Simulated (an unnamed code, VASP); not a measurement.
CaO in VASP and in the unnamed code

```
Ca O
1.0
     0.00000    2.40356    2.40356
     2.40356    0.00000    2.40356
     2.40356    2.40356    0.00000
Ca O
1 1
Direct
  0.00000 0.00000 0.00000
  0.50000 0.50000 0.50000
```

Alike in both runs: functional r2SCANh; k mesh 5 × 5 × 5; occupations fermi-dirac, width 0.05 eV; no spin polarisation.

|  | VASP | unnamed code |
| --- | --- | --- |
| version | VASP 6.6.1 | unnamed code |
| potentials or method | VASP PAW PBE potentials, release 64 (Ca_sv, O_h) | unnamed-code PAW |
| plane-wave cutoff (eV) | 1100 | 500 |
| valence electrons in the cell | 16 | 16 |
| task | single point | band structure |

```csv
,VASP,unnamed code,unnamed code less VASP
gap on the k mesh at the Fermi level (eV),5.27,5.27,0.000
least direct gap on the mesh (eV),5.67,5.67,+0.003
```

VASP's potentials were made for PBE, not for r2SCANh. The functional is the same, so the differences come from potentials, cutoffs and numerics.

The k mesh is coarse, so the values compare programs but aren't converged. Noted on the unnamed code's run: the k mesh misses the band edges, so the gap on the mesh is wider than the one along the path.

Cost of the runs:

|  | VASP | unnamed code |
| --- | --- | --- |
| wall time | not given | 65 s |
| run on | 1 core | 2 threads |
| processor | Intel Xeon Platinum 8375C (Ice Lake) | Arm Neoverse V1 |
| launch command | `mpirun -np 1 vasp_std > vasp.out` | `dft run input.yaml --threads 2 --pin off --max-ram 5632MiB --backend cpu --events-out ev --progress --plain --runs-dir out` |

Each run was timed once on a shared host, so it is rough. A run may also have computed things that aren't shown. The unnamed code was a development build.
